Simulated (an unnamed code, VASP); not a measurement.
## One calculation of TiSb2Se2, two programs

```xyz
5
Lattice="3.7432 0.0000 0.0000 -1.8716 3.2417 0.0000 0.0000 0.0000 11.0834" Properties=species:S:1:pos:R:3 pbc="T T T"
Ti    0.0000    0.0000    0.0000
Sb    0.0000    2.1611    6.4796
Sb    1.8716    1.0806    4.6038
Se    0.0000    2.1611    1.4745
Se    1.8716    1.0806    9.6090
```

Change from the starting cell: species swapped into the CaAl2Ge2 type (P-3m1, No. 164).

Alike in both runs: functional PBE; k mesh 12 × 12 × 4; occupations gaussian, width 0.1 eV; no spin polarisation.

The unnamed code relaxed the structure, and its values are those at the end. VASP's run is a single point on that final structure, the one shown.

```csv
,VASP,unnamed code
version,VASP 6.6.1,unnamed code
potentials or method,"VASP PAW PBE potentials, release 64 (Ti_sv, Sb, Se)","scalar-relativistic, plane waves, PAW"
plane-wave cutoff (eV),520,420
valence electrons in the cell,34,74
```

```csv
,VASP,unnamed code,unnamed code less VASP
gap on the k mesh at the Fermi level (eV),none,none,-
pressure (GPa),0.1,0.0,-0.09
rms of the force components (eV/Å),0.017,0.003,-0.0141
```

A gap of «none» marks a metal or a gap that the smearing closes. VASP's potentials hold 34 valence electrons a cell and the unnamed code's 74, so a difference there can come from the potentials and not from the codes.

Neither program's run includes spin-orbit coupling.

How long it took:

- unnamed code: 5.2 min of wall time on 1 thread of an Intel Xeon at 2.5 GHz (Skylake/Cascade Lake), started by `dft run input.yaml --threads 1 --pin off --max-ram 2560MiB --backend cpu --events-out ev --progress --plain --runs-dir out`.

Each run was timed once on a shared host, so it is rough. The unnamed code's time covers its whole relaxation, of 6 steps. The unnamed code was a development build.
